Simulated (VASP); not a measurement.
A run of VASP 6.6.1:

INCAR

```
PREC = Accurate
ENCUT = 520
EDIFF = 1E-7
ISMEAR = 0
SIGMA = 0.1
LREAL = F
LASPH = T
NELM = 80
ALGO = Normal
ISIF = 2
LWAVE = F
LCHARG = F
LDIPOL = T
IDIPOL = 3
DIPOL = 0.5 0.5 0.324
GGA = PE
IBRION = 2
NSW = 36
EDIFFG = -0.025
KPAR = 4
```

KPOINTS

```
Automatic mesh
0
Gamma
  6 6 1
```

The input POSCAR:

```
HPt12
1.0
    5.6143281343      0.0000000000      0.0000000000
   -2.8071640672      4.8621507895      0.0000000000
    0.0000000000      0.0000000000     20.1192653717
Pt H
12 1
Selective dynamics
Direct
    0.3333333333      0.1666666667      0.1988144162  F F F
    0.3333333333      0.6666666667      0.1988144162  F F F
    0.8333333333      0.1666666667      0.1988144162  F F F
    0.8333333333      0.6666666667      0.1988144162  F F F
    0.1666666667      0.3333333333      0.3136150014  F F F
    0.1666666667      0.8333333333      0.3136150014  F F F
    0.6666666667      0.3333333333      0.3136150014  F F F
    0.6666666667      0.8333333333      0.3136150014  F F F
    0.0000000000      0.0000000000      0.4284085533  F F F
    0.0000000000      0.5000000000      0.4284085533  F F F
    0.5000000000      0.0000000000      0.4284085533  F F F
    0.5000000000      0.5000000000      0.4284085533  F F F
    0.3333333333      0.1666666667      0.4443459539  F F T
```

Potentials or basis: VASP PAW PBE potentials, release 64 (Pt, H).

Launch:

```sh
$ cat potpaw_PBE.64/Pt/POTCAR potpaw_PBE.64/H/POTCAR > POTCAR
$ mpirun -np 4 vasp_std > vasp.out
```

Hardware: 4 MPI ranks on Intel(R) Xeon(R) 6975P-C (Granite Rapids), on a shared host.

Question: Estimate the wall time of this run.

Answer: Run time: 13 min on 4 MPI ranks on Intel(R) Xeon(R) 6975P-C (Granite Rapids), with other jobs on the host, peak memory 0.75 GiB a rank. Counts: scf iterations 118, k points 7, ion steps 6.
